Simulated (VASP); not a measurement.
# Ca2I (R3m) in VASP: further runs, part 2 of 2

VASP 6.6.1. The steps go on from the part before.

## 4. Relaxation of cell and atoms, PBE

File INCAR:

```
PREC = Accurate
ENCUT = 600
EDIFF = 1E-7
ISMEAR = 0
SIGMA = 0.1
LREAL = F
LASPH = T
NELM = 100
ALGO = Normal
ISIF = 3
LWAVE = F
LCHARG = F
GGA = PE
IBRION = 2
NSW = 90
EDIFFG = -0.04
```

File KPOINTS:

```
Automatic mesh
0
Gamma
  6 6 6
```

File POSCAR:

```
Ca2I
1.0
    1.9026404078      1.0984899516      7.3667356686
   -1.9026404078      1.0984899516      7.3667356686
    0.0000000000     -2.1969799032      7.3667356686
Ca I
2 1
Direct
    0.7484000000      0.7484000000      0.7484000000
    0.5849000000      0.5849000000      0.5849000000
    0.0000000000      0.0000000000      0.0000000000
```

Potentials or basis: VASP PAW PBE potentials, release 64 (Ca_sv, I).

On the command line:

```console
cat potpaw_PBE.64/Ca_sv/POTCAR potpaw_PBE.64/I/POTCAR > POTCAR
mpirun -np 1 vasp_std > vasp.out
```

OUTCAR:

```text
PREC = Accurate
   ENCUT = 600
   EDIFF = 1E-7
   ISMEAR = 0
   LREAL = F
   LASPH = T
   NELM = 100
   ISIF = 3
   GGA = PE
   IBRION = 2
   NSW = 90
   EDIFFG = -0.04

 ion  position               nearest neighbor table
   1  0.748  0.748  0.748-   3 2.84   3 2.84   3 2.84
   2  0.585  0.585  0.585-   3 2.84   3 2.84   3 2.84
   3  0.000  0.000  0.000-   1 2.84   1 2.84   1 2.84   2 2.84   2 2.84   2 2.84

  LATTYP: Found a trigonal (rhomboedric) cell.
 ALAT       =     7.6873607374
 COS(alpha) =     0.8774851014

  Lattice vectors:

 A1 = (   1.9026404078,   1.0984899516,   7.3667356686)
 A2 = (  -1.9026404078,   1.0984899516,   7.3667356686)
 A3 = (   0.0000000000,  -2.1969799032,   7.3667356686)

Analysis of symmetry for initial positions (statically):
=====================================================================
 Subroutine PRICEL returns:
 Original cell was already a primitive cell.

 Routine SETGRP: Setting up the symmetry group for a
 trigonal (rhombohedral) supercell.

 Subroutine GETGRP returns: Found  6 space group operations
 (whereof  6 operations were pure point group operations)
 out of a pool of 12 trial point group operations.

The static configuration has the point symmetry C_3v.

Analysis of symmetry for dynamics (positions and initial velocities):
=====================================================================
 Subroutine PRICEL returns:
 Original cell was already a primitive cell.

 Routine SETGRP: Setting up the symmetry group for a
 trigonal (rhombohedral) supercell.

 Subroutine GETGRP returns: Found  6 space group operations
 (whereof  6 operations were pure point group operations)
 out of a pool of 12 trial point group operations.

The dynamic configuration has the point symmetry C_3v.

 Subroutine INISYM returns: Found  6 space group operations
 (whereof  6 operations are pure point group operations),
 and found     1 'primitive' translations

----------------------------------------------------------------------------------------

                                     Primitive cell
[... 110 lines left out ...]
   IALGO  =     38    algorithm
   IMIX   =      4    mixing-type and parameters
     AMIX     =   0.40;   BMIX     =  1.00
     AMIX_MAG =   1.60;   BMIX_MAG =  1.00
  volume/ion in A,a.u.               =      30.79       207.80
  Fermi-wavevector in a.u.,A,eV,Ry     =   1.086433  2.053061 16.059462  1.180337
  Thomas-Fermi vector in A             =   2.222570
   LORBIT       =      0    0 simple, 1 ext, 2 COOP (PROOUT), +10 PAW based schemes
   GGA     = PE    functional components
   LHFCALC =     F    Hartree Fock is set to
   AEXX    =    0.0000 exact exchange contribution
   IVDW    =     0    specifies the selected vdW correction
   LEPSILON=     F    determine dielectric tensor
   LRPA    =     F    only Hartree local field effects (RPA)
 conjugate gradient relaxation of ions
 non-spin polarized calculation
 Gauss-broadening in eV      SIGMA  =   0.10
  energy-cutoff  :      600.00
  volume of cell :       92.38
 maximum number of plane-waves:      3120
 NGX is ok and might be reduce to    64

--------------------------------------- Ionic step        1  -------------------------------------------

 number of electron      26.9999999 magnetization

 Free energy of the ion-electron system (eV)
  ---------------------------------------------------
  ext. energy  EPLUGINS =         0.00000000
  ---------------------------------------------------
  free energy    TOTEN  =        -5.62877037 eV

  energy without entropy =       -5.61148521  energy(sigma->0) =       -5.62012779

 E-fermi :   5.3646     XC(G=0):  -8.8710

 val. band max:        5.2307131649   @ k =   0.5000   0.3333   0.1667
 cond. band min:       5.3918545707   @ k =  -0.1667   0.1667   0.1667
 fundamental gap:      0.1611414058
 Fermi energy:         5.3646495364

 k-point     1 :       0.0000    0.0000    0.0000
  band No.  band energies     occupation
      1     -36.2934      2.00000
      2     -36.2693      2.00000
      3     -17.5662      2.00000
      4     -17.3161      2.00000
      5     -17.3153      2.00000
      6     -17.3153      2.00000
[... 575 lines left out ...]
  FREE ENERGIE OF THE ION-ELECTRON SYSTEM (eV)
  ---------------------------------------------------
  free  energy   TOTEN  =        -7.0082148948 eV

  energy  without entropy=       -6.9888979225  energy(sigma->0) =       -6.99855641

[... ionic steps 4 to 9 ...]

--------------------------------------- Ionic step       10  -------------------------------------------

 number of electron      26.9999999 magnetization

------------------------ aborting loop because EDIFF is reached ----------------------------------------
[... 69 lines left out ...]
--------------------------------------- Ionic step       12  -------------------------------------------

 number of electron      26.9999999 magnetization

 Free energy of the ion-electron system (eV)
  ---------------------------------------------------
  ext. energy  EPLUGINS =         0.00000000
  ---------------------------------------------------
  free energy    TOTEN  =        -7.44275370 eV

  energy without entropy =       -7.42114093  energy(sigma->0) =       -7.43194732

 E-fermi :   4.0317     XC(G=0):  -8.2239

 val. band max:        4.0049699778   @ k =  -0.3333   0.1667   0.0000
 cond. band min:       4.0336202708   @ k =   0.5000   0.3333  -0.0000
 fundamental gap:      0.0286502930
 Fermi energy:         4.0317217902

 k-point     1 :       0.0000    0.0000    0.0000
  band No.  band energies     occupation
      1     -38.3548      2.00000
      2     -38.3057      2.00000
      3     -19.3865      2.00000
      4     -19.3139      2.00000
      5     -19.3139      2.00000
      6     -19.2935      2.00000
[... 501 lines left out ...]
  FREE ENERGIE OF THE ION-ELECTRON SYSTEM (eV)
  ---------------------------------------------------
  free  energy   TOTEN  =        -7.4427537043 eV

  energy  without entropy=       -7.4211409333  energy(sigma->0) =       -7.43194732

 reached required accuracy - stopping structural energy minimisation
```

Wall time 23 min (1 thread of Intel Xeon Platinum 8488C (Sapphire Rapids), shared host); peak memory 0.67 GiB.

What came out:

```
Free energy                           : -7.4428 eV
Relaxed volume                        : 37.80 Å³/atom
Relaxed cell                          : a = 8.195 Å, b = 8.195 Å, c = 8.195 Å, α = 28.87°, β = 28.87°, γ = 28.87°
Space group after relaxing (to 0.1 Å) : R3m (No. 160)
Energy gained by relaxing             : 604.7 meV/atom
Ionic steps                           : 12
Pressure after relaxing               : 0.0 GPa
Largest force after relaxing          : 0.023 eV/Å
Band gap on the k mesh                : zero (an odd number of electrons rules out a gap without spin polarisation)
```

Forces in eV/Å, atoms in the order of the input:
```
Ca   0.000  0.000  0.023
Ca   0.000  0.000 -0.011
I    0.000  0.000 -0.012
```

The path:
| step | energy change (eV) | largest force (eV/Å) | pressure (GPa) | volume (Å³) |
| --- | --- | --- | --- | --- |
| 1 | 0.0000 | 3.0898 | 12.66 | 92.38 |
| 2 | -1.3797 | 0.8270 | -1.03 | 128.86 |
| 3 | -1.3794 | 0.8445 | -0.94 | 128.12 |
| 4 | -1.4819 | 0.7585 | -0.73 | 124.84 |
| 5 | -1.6309 | 0.4960 | 0.09 | 116.79 |
| 6 | -1.6391 | 0.3775 | 0.52 | 113.75 |
| 7 | -1.7274 | 0.2233 | 0.20 | 113.52 |
| 8 | -1.7852 | 0.3182 | 0.11 | 112.80 |
| 9 | -1.7910 | 0.1129 | 0.04 | 113.05 |
| 10 | -1.7917 | 0.1552 | 0.05 | 112.99 |
| 11 | -1.8133 | 0.0200 | 0.00 | 113.35 |
| 12 | -1.8140 | 0.0232 | 0.01 | 113.41 |

Final structure:
```cif
data_structure
_symmetry_space_group_name_H-M 'P 1'
_symmetry_Int_Tables_number 1
_cell_length_a 8.1948
_cell_length_b 8.1948
_cell_length_c 8.1948
_cell_angle_alpha 28.865
_cell_angle_beta 28.865
_cell_angle_gamma 28.865
_cell_volume 113.41
loop_
_atom_site_label
_atom_site_type_symbol
_atom_site_fract_x
_atom_site_fract_y
_atom_site_fract_z
_atom_site_occupancy
Ca1 Ca 0.76989 0.76989 0.76989 1
Ca2 Ca 0.56342 0.56342 0.56342 1
I1 I 0.99999 0.99999 0.99999 1
```

Levels at points of the mesh, in eV from the Fermi level:
```tsv
k point	band 12	band 13	band 14	band 15	band 16	band 17
(0.00, 0.00, 0.00)	-3.23	-3.16	0.14	1.36	1.75	1.75
(0.50, 0.00, 0.00)	-3.91	-0.67	-0.45	0.18	0.93	1.86
(0.50, 0.50, 0.00)	-3.91	-0.86	-0.41	0.17	1.11	1.67
(0.50, 0.50, 0.50)	-3.23	-2.13	-1.25	1.50	1.80	2.09
```

Caveat: the volume moved by over 15 % at a fixed basis, so the end points are rough; spin-orbit coupling is left out, which moves the levels of the heavy elements.

## 5. Summary

| task | cell | cutoff (eV) | gap on the mesh (eV) | pressure (GPa) | largest force (eV/Å) |
| --- | --- | --- | --- | --- | --- |
| single point | a = 7.687 Å, angles 28.7°, 3 atoms, atomic positions A | 520 | none | 12.7 | 3.09 |
| single point | a = 8.154 Å, angles 29.0°, 3 atoms, atomic positions B | 520 | none | 0.2 | 0.03 |
| relaxation of cell and atoms | relaxed from a = 7.687 Å, angles 28.7°, 3 atoms, atomic positions A | 600 | none | 0.0 | 0.02 |

Alike in all rows: level PBE; potentials or basis VASP PAW PBE potentials, release 64 (Ca_sv, I); no spin polarisation; k mesh 6 × 6 × 6; smearing gaussian 0.1 eV.

Caveats: spin-orbit coupling is left out, which moves the levels of the heavy elements; the cell stands under pressure (at least some runs); forces of over 1 eV/Å act on the atoms, so gaps and moduli don't describe the material at rest (at least some runs); the volume moved by over 15 % at a fixed basis, so the end points are rough (at least some runs).

Total energies depend on the potentials used, so only differences within one code and one set of settings carry meaning.

The gap in the log of VASP goes by the Fermi energy; the results here count the filled bands.